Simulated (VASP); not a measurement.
Write the native input for VASP 6.6.1 that does the following.

* Task: single point
* Functional: PBE
* Potentials or basis: VASP PAW PBE potentials, release 64 (Si)
* Cutoff: 400 eV
* k mesh: 2 × 2 × 2
* Occupations: gaussian, width 0.05 eV
* Spin: no spin polarisation
* Dipole correction: no
* Further INCAR settings: ALGO = Normal; EDIFF = 1e-06; NBANDS = 48

The structure of Si (a cell with a defect) lies in POSCAR:

```
Si
1.0
    0.0000000000      5.4300000000      5.4300000000
    5.4300000000      0.0000000000      5.4300000000
    5.4300000000      5.4300000000      0.0000000000
Si
17
Direct
    0.0574445672     -0.0168907919     -0.0199219153
    0.1329581031      0.1298851750      0.1268781768
   -0.0120875691      0.0168717311      0.4979654696
    0.1329626151      0.1298830571      0.6109872928
   -0.0121079190      0.5009779006      0.0138819521
    0.1329527624      0.6140076427      0.1268743094
   -0.0120934622      0.5009698895      0.4979558932
    0.0633612339      0.6477807551      0.6447855433
    0.5047658379      0.0125299263      0.0094072744
    0.6789176796      0.1092696133      0.1062762431
    0.5047658379      0.0125348987      0.4740402394
    0.6161047882      0.1538883978      0.6154016575
    0.5047541436      0.4769655617      0.0095171271
    0.6160918969      0.6184191529      0.1508508287
    0.4419021179      0.5216358195      0.5185927256
    0.6161125230      0.6183692449      0.6153836096
    0.5605107735      0.8153525783      0.8123945672
```

One way to write it, as run:

INCAR

```
PREC     = Accurate       # precision mode
ENCUT    = 400            # plane-wave cutoff, eV
EDIFF    = 1E-6           # SCF threshold, eV
ISMEAR   = 0              # smearing method
SIGMA    = 0.05           # smearing width, eV
LREAL    = False          # projectors in reciprocal space
LASPH    = True           # aspherical terms in the spheres
NELM     = 120            # most SCF steps
ALGO     = Normal         # electronic algorithm
ISIF     = 2              # what is computed and relaxed
LWAVE    = False          # write WAVECAR
LCHARG   = False          # write CHGCAR
GGA      = PE             # functional
NBANDS   = 48             # bands
GGA_COMPAT= False
```

KPOINTS

```
regular mesh
0
Gamma
  2 2 2
```

Potentials or basis: VASP PAW PBE potentials, release 64 (Si).

Command:

```console
$ cat potpaw_PBE.64/Si/POTCAR > POTCAR
$ mpirun -np 1 vasp_std > vasp.out
```

It gave:

| Item | Value |
| --- | --- |
| Pressure | 4.6 GPa |
| Largest force | 0.007 eV/Å |
| Band gap on the k mesh | 0.06 eV |

Caveat: the k points lie up to 0.50 Å⁻¹ apart.

It took 110 s on 1 thread of Intel Xeon 8481C, on a shared host, peak memory 0.34 GiB.
